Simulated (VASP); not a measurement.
# Zn2CdN2 (C2/m) in VASP: single point with PBE

Aim: the single point of Zn2CdN2 with PBE.

Program: VASP 6.6.1. These are calculated values, not measurements. Logs are shortened: lines on timing, memory, paths and dates and some standing lists are left out, and cuts for length are marked.

## 1. The cell of the first run

Symmetry: C2/m, No. 12, monoclinic system. Conventional cell: a = 5.977 Å, b = 3.491 Å, c = 6.059 Å, α = 90.00°, β = 90.94°, γ = 90.00°. Zn (site symmetry m) has 4 N at 2.07 to 2.31 Å and 3 Zn at 2.68 to 2.69 Å within 2.7 Å. Within 3.3 Å of Cd (site symmetry 2/m) lie 6 N at 2.53 to 2.60 Å and 6 Zn at 2.92 to 2.95 Å. N (site symmetry m) has 4 Zn at 2.07 to 2.31 Å and 3 Cd at 2.53 to 2.60 Å within 2.7 Å.

The cell was generated, and may not be a known phase.

## 2. Single point, PBE

The input, INCAR:

```
  PREC = Accurate
  ENCUT = 600
  EDIFF = 1E-6
  ISMEAR = 0
  SIGMA = 0.15
  LREAL = F
  LASPH = T
  NELM = 120
  ALGO = Normal
  ISIF = 2
  LWAVE = F
  LCHARG = F
  GGA = PE
  NBANDS = 31
  GGA_COMPAT = F
```

The input, KPOINTS:

```
regular mesh
0
Gamma
  4 4 2
```

The input, POSCAR:

```
Zn2CdN2
1.0
    2.9886424790     -1.7454347146     -0.0200395859
    2.9886424790      1.7454347146     -0.0200395859
   -0.0583699077      0.0000000000      6.0591584838
Zn Cd N
2 1 2
Direct
    0.3336434612      0.3336434612      0.1471598068
    0.6663565388      0.6663565388      0.8528401932
    0.0000000000      0.0000000000      0.5000000000
    0.3293533680      0.3293533680      0.7664018463
    0.6706466320      0.6706466320      0.2335981537
```

Potentials or basis: VASP PAW PBE potentials, release 64 (Zn, Cd, N).

Run with:

```sh
$ cat potpaw_PBE.64/Zn/POTCAR potpaw_PBE.64/Cd/POTCAR potpaw_PBE.64/N/POTCAR > POTCAR
$ mpirun -np 1 vasp_std > vasp.out
```

OUTCAR:

```text
PREC = Accurate
   ENCUT = 600
   EDIFF = 1E-6
   ISMEAR = 0
   LREAL = F
   LASPH = T
   NELM = 120
   ISIF = 2
   GGA = PE

 ion  position               nearest neighbor table
   1  0.334  0.334  0.147-   5 2.07   5 2.07   5 2.07   4 2.31   2 2.68   2 2.68   2 2.69   3 2.92
                             3 2.92   3 2.95
   2  0.666  0.666  0.853-   4 2.07   4 2.07   4 2.07   5 2.31   1 2.68   1 2.68   1 2.69   3 2.92
                             3 2.92   3 2.95
   3  0.000  0.000  0.500-   4 2.53   5 2.53   5 2.60   5 2.60   4 2.60   4 2.60   1 2.92   2 2.92
                             1 2.92   2 2.92   1 2.95   2 2.95
   4  0.329  0.329  0.766-   2 2.07   2 2.07   2 2.07   1 2.31   3 2.53   3 2.60   3 2.60
   5  0.671  0.671  0.234-   1 2.07   1 2.07   1 2.07   2 2.31   3 2.53   3 2.60   3 2.60

  LATTYP: Found a base centered monoclinic cell.
 ALAT       =     5.9774193269
 B/A-ratio  =     0.5840094593
 C/A-ratio  =     1.0137216906
 COS(beta)  =    -0.0163374573

  Lattice vectors:

 A1 = (   2.9886424790,  -1.7454347146,  -0.0200395859)
 A2 = (   2.9886424790,   1.7454347146,  -0.0200395859)
 A3 = (  -0.0583699077,   0.0000000000,   6.0591584838)

Analysis of symmetry for initial positions (statically):
=====================================================================
 Subroutine PRICEL returns:
 Original cell was already a primitive cell.

 Routine SETGRP: Setting up the symmetry group for a
 base centered monoclinic supercell.

 Subroutine GETGRP returns: Found  4 space group operations
 (whereof  4 operations were pure point group operations)
 out of a pool of  4 trial point group operations.

The static configuration has the point symmetry C_2h.

Analysis of symmetry for dynamics (positions and initial velocities):
=====================================================================
 Subroutine PRICEL returns:
 Original cell was already a primitive cell.

 Routine SETGRP: Setting up the symmetry group for a
 base centered monoclinic supercell.

 Subroutine GETGRP returns: Found  4 space group operations
 (whereof  4 operations were pure point group operations)
 out of a pool of  4 trial point group operations.

The dynamic configuration has the point symmetry C_2h.

 Subroutine INISYM returns: Found  4 space group operations
 (whereof  4 operations are pure point group operations),
 and found     1 'primitive' translations

----------------------------------------------------------------------------------------

                                     Primitive cell

  volume of cell :      63.2109

  direct lattice vectors                    reciprocal lattice vectors
     2.988642479 -1.745434715 -0.020039586     0.167310845 -0.286461588  0.001611762
     2.988642479  1.745434715 -0.020039586     0.167310845  0.286461588  0.001611762
    -0.058369908  0.000000000  6.059158484     0.001106702  0.000000000  0.165050081

  length of vectors
     3.461058768  3.461058768  6.059439626     0.331746527  0.331746527  0.165053791

  position of ions in fractional coordinates (direct lattice)
     0.333643461  0.333643461  0.147159807
     0.666356539  0.666356539  0.852840193
     1.000000000  1.000000000  0.500000000
     0.329353368  0.329353368  0.766401846
     0.670646632  0.670646632  0.233598154

  ion indices of the primitive-cell ions
   primitive index   ion index
                 1           1
                 2           2
                 3           3
                 4           4
                 5           5

----------------------------------------------------------------------------------------

 KPOINTS: regular mesh

Automatic generation of k-mesh.
 Grid dimensions read from file:
 generate k-points for:    4    4    2

 Generating k-lattice:

  Cartesian coordinates                     Fractional coordinates (reciprocal lattice)
     0.041827711 -0.071615397  0.000402940     0.250000000  0.000000000 -0.000000000
     0.041827711  0.071615397  0.000402940     0.000000000  0.250000000 -0.000000000
     0.000553351  0.000000000  0.082525040     0.000000000  0.000000000  0.500000000

  Length of vectors
     0.082936632  0.082936632  0.082526896

  Shift w.r.t. Gamma in fractional coordinates (k-lattice)
     0.000000000  0.000000000  0.000000000

 Subroutine IBZKPT returns following result:
 ===========================================

 Found     14 irreducible k-points:

 Following reciprocal coordinates:
            Coordinates               Weight
  0.000000  0.000000  0.000000      1.000000
  0.250000  0.000000  0.000000      4.000000
  0.500000  0.000000  0.000000      2.000000
  0.250000  0.250000  0.000000      2.000000
  0.500000  0.250000 -0.000000      4.000000
 -0.250000  0.250000  0.000000      2.000000
  0.500000  0.500000  0.000000      1.000000
  0.000000  0.000000  0.500000      1.000000
  0.250000  0.000000  0.500000      4.000000
  0.500000  0.000000  0.500000      2.000000
  0.250000  0.250000  0.500000      2.000000
  0.500000  0.250000  0.500000      4.000000
 -0.250000  0.250000  0.500000      2.000000
  0.500000  0.500000  0.500000      1.000000
   k-points           NKPTS =     14   k-points in BZ     NKDIM =     14   number of bands    NBANDS=     31
   number of dos      NEDOS =    301   number of ions     NIONS =      5
   total plane-waves  NPLWV =  37632
   dimension x,y,z NGX =    28 NGY =   28 NGZ =   48
   dimension x,y,z NGXF=    56 NGYF=   56 NGZF=   96
   ions per type =               2   1   2
   NGX,Y,Z   is equivalent  to a cutoff of  13.45, 13.45, 13.17 a.u.
   NGXF,Y,Z  is equivalent  to a cutoff of  26.90, 26.90, 26.34 a.u.
 SYSTEM =  unknown system
   PREC   = accura    normal or accurate (medium, high low for compatibility)
   ISTART =      0    job   : 0-new  1-cont  2-samecut
   ICHARG =      2    charge: 1-file 2-atom 10-const
   ISPIN  =      1    spin polarized calculation?
   LNONCOLLINEAR =      F non collinear calculations
   LSORBIT =      F    spin-orbit coupling
   LASPH  =      T    aspherical Exc in radial PAW
   ENCUT  =  600.0 eV  44.10 Ry    6.64 a.u.   6.91  6.91 12.10*2*pi/ulx,y,z
   NELM   =    120;   NELMIN=  2; NELMDL= -5     # of ELM steps
   EDIFF  = 0.1E-05   stopping-criterion for ELM
   LREAL  =      F    real-space projection
   EDIFFG = 0.1E-04   stopping-criterion for IOM
   NSW    =      0    number of steps for IOM
   IBRION =     -1    ionic relax: 0-MD 1-quasi-New 2-CG
   NFREE  =      0    steps in history (QN), initial steepest desc. (CG)
   ISIF   =      2    stress and relaxation
   ISYM   =      2    0-nonsym 1-usesym 2-fastsym
   POTIM  = 0.5000    time-step for ionic-motion
   TEBEG  =    0.0;   TEEND  =   0.0 temperature during run
   PSTRESS=    0.0 pullay stress
   NELECT =      46.0000    total number of electrons
   NUPDOWN=      -1.0000    fix difference up-down
   EMIN   =  10.00;   EMAX   =-10.00  energy-range for DOS
   EFERMI =   0.00;   METHOD = LEGACY
   ISMEAR =     0;   SIGMA  =   0.15  broadening in eV -4-tet -1-fermi 0-gaus
   EFERMI_NEDOS =   21; number of points for ismear=-14 and -15
   IALGO  =     38    algorithm
   IMIX   =      4    mixing-type and parameters
     AMIX     =   0.40;   BMIX     =  1.00
     AMIX_MAG =   1.60;   BMIX_MAG =  1.00
  volume/ion in A,a.u.               =      12.64        85.31
  Fermi-wavevector in a.u.,A,eV,Ry     =   1.472528  2.782674 29.502031  2.168338
  Thomas-Fermi vector in A             =   2.587531
   LORBIT       =      0    0 simple, 1 ext, 2 COOP (PROOUT), +10 PAW based schemes
   GGA     = PE    functional components
   LHFCALC =     F    Hartree Fock is set to
   AEXX    =    0.0000 exact exchange contribution
   IVDW    =     0    specifies the selected vdW correction
   LEPSILON=     F    determine dielectric tensor
   LRPA    =     F    only Hartree local field effects (RPA)
 non-spin polarized calculation
 Gauss-broadening in eV      SIGMA  =   0.15
  energy-cutoff  :      600.00
  volume of cell :       63.21
 maximum number of plane-waves:      2123
   NGX = 13   NGY = 13   NGZ = 25

 number of electron      46.0000012 magnetization

 Free energy of the ion-electron system (eV)
  ---------------------------------------------------
  ext. energy  EPLUGINS =         0.00000000
  ---------------------------------------------------
  free energy    TOTEN  =       -17.98437977 eV

  energy without entropy =      -17.97893933  energy(sigma->0) =      -17.98165955

 E-fermi :   3.1161     XC(G=0): -11.6565

 val. band max:        3.0764274521   @ k =   0.0000   0.0000   0.5000
 cond. band min:       3.1483981828   @ k =   0.0000   0.0000   0.5000
 fundamental gap:      0.0719707308
 Fermi energy:         3.1161255200

 k-point     1 :       0.0000    0.0000    0.0000
  band No.  band energies     occupation
      1     -11.7847      2.00000
      2     -10.7513      2.00000
      3      -5.4348      2.00000
      4      -5.2703      2.00000
      5      -5.2462      2.00000
      6      -5.0760      2.00000
[... 23 lines left out ...]
     30      12.9360      0.00000
     31      13.0423      0.00000

 k-point     2 :       0.2500    0.0000    0.0000
  band No.  band energies     occupation
      1     -11.2879      2.00000
      2     -10.5710      2.00000
      3      -5.3840      2.00000
      4      -5.2631      2.00000
      5      -5.1606      2.00000
      6      -5.0793      2.00000
[... 23 lines left out ...]
     30      12.7933      0.00000
     31      12.8345      0.00000

 k-point     3 :       0.5000    0.0000    0.0000
  band No.  band energies     occupation
      1     -10.5855      2.00000
      2     -10.4930      2.00000
      3      -5.5945      2.00000
      4      -5.2897      2.00000
      5      -5.2208      2.00000
      6      -4.9680      2.00000
[... 363 lines left out ...]
     30      11.5469      0.00000
     31      13.2612      0.00000

 k-point    14 :       0.5000    0.5000    0.5000
  band No.  band energies     occupation
      1     -10.6708      2.00000
      2     -10.3573      2.00000
      3      -5.6214      2.00000
      4      -5.2304      2.00000
      5      -5.1988      2.00000
      6      -5.0049      2.00000
[... 23 lines left out ...]
     30      12.2088      0.00000
     31      12.9308      0.00000

------------------------ aborting loop because EDIFF is reached ----------------------------------------

  FORCE on cell =-STRESS in cart. coord.  units (eV):
  Direction    XX          YY          ZZ          XY          YZ          ZX
  --------------------------------------------------------------------------------------
  -------------------------------------------------------------------------------------
  Total        0.0833509      0.1423693      0.3888186      0.0000000      0.0000000     -0.0377733
  in kB        2.1126563      3.6085690      9.8552077      0.0000000      0.0000000     -0.9574220
  external PRESSURE =       5.1921444 kB  Pullay stress =       0.0000000 kB

 VOLUME and BASIS-vectors are now :
 -----------------------------------------------------------------------------
  energy-cutoff  :      600.00
  volume of cell :       63.21
      direct lattice vectors                 reciprocal lattice vectors
     2.988642479 -1.745434715 -0.020039586     0.167310845 -0.286461588  0.001611762
     2.988642479  1.745434715 -0.020039586     0.167310845  0.286461588  0.001611762
    -0.058369908  0.000000000  6.059158484     0.001106702  0.000000000  0.165050081

 POSITION                                       TOTAL-FORCE (eV/Angst)
 -----------------------------------------------------------------------------------
      1.98569      0.00000      0.87829        -0.005567      0.000000      0.021681
      3.93322      0.00000      5.14079         0.005567      0.000000     -0.021681
     -0.02918      0.00000      3.02958        -0.000000      0.000000      0.000000
      1.92390      0.00000      4.63055        -0.013647      0.000000      0.007641
      3.99501      0.00000      1.38853         0.013647      0.000000     -0.007641
 -----------------------------------------------------------------------------------
    total drift:                                0.000000      0.000000     -0.000000

  FREE ENERGIE OF THE ION-ELECTRON SYSTEM (eV)
  ---------------------------------------------------
  free  energy   TOTEN  =       -17.9843797705 eV

  energy  without entropy=      -17.9789393287  energy(sigma->0) =      -17.98165955
```

Run time: 34 s. Hardware: 1 thread of Intel Xeon (Emerald Rapids), shared host; peak memory 0.2 GiB.

Results:

```yaml
Free_energy: -17.9844 eV
Pressure: 0.5 GPa
Largest_force: 0.022 eV/Å
Band_gap_on_the_k_mesh: zero (bands 23 and 24 overlap by 0.27 eV)
```

Forces on the atoms (eV/Å):
```
Zn  -0.006  0.000  0.022
Zn   0.006  0.000 -0.022
Cd   0.000  0.000  0.000
N   -0.014  0.000  0.008
N    0.014  0.000 -0.008
```

Levels at points of the mesh, in eV from the Fermi level:
| k point | band 20 | band 21 | band 22 | band 23 | band 24 | band 25 | band 26 | band 27 |
| --- | --- | --- | --- | --- | --- | --- | --- | --- |
| (0.00, 0.00, 0.00) | -0.61 | -0.53 | -0.43 | -0.24 | -0.23 | 2.17 | 5.66 | 8.33 |
| (0.50, 0.00, 0.00) | -3.29 | -2.53 | -1.54 | -0.85 | 2.95 | 2.97 | 4.47 | 5.92 |
| (0.50, 0.50, 0.00) | -3.32 | -2.62 | -1.34 | -0.91 | 2.80 | 2.84 | 4.34 | 6.19 |
| (0.00, 0.00, 0.50) | -0.69 | -0.65 | -0.04 | 0.03 | 1.35 | 1.83 | 5.93 | 6.03 |
| (0.50, 0.00, 0.50) | -1.89 | -1.74 | -1.52 | -1.36 | 1.59 | 2.29 | 5.68 | 6.19 |
| (0.50, 0.50, 0.50) | -1.98 | -1.78 | -1.56 | -1.42 | 1.73 | 2.41 | 5.70 | 5.98 |

Caveat: the k points lie up to 0.52 Å⁻¹ apart; semilocal functionals underestimate gaps, and a narrow one can read as zero.

The gap in the log of VASP goes by the Fermi energy; the results here count the filled bands.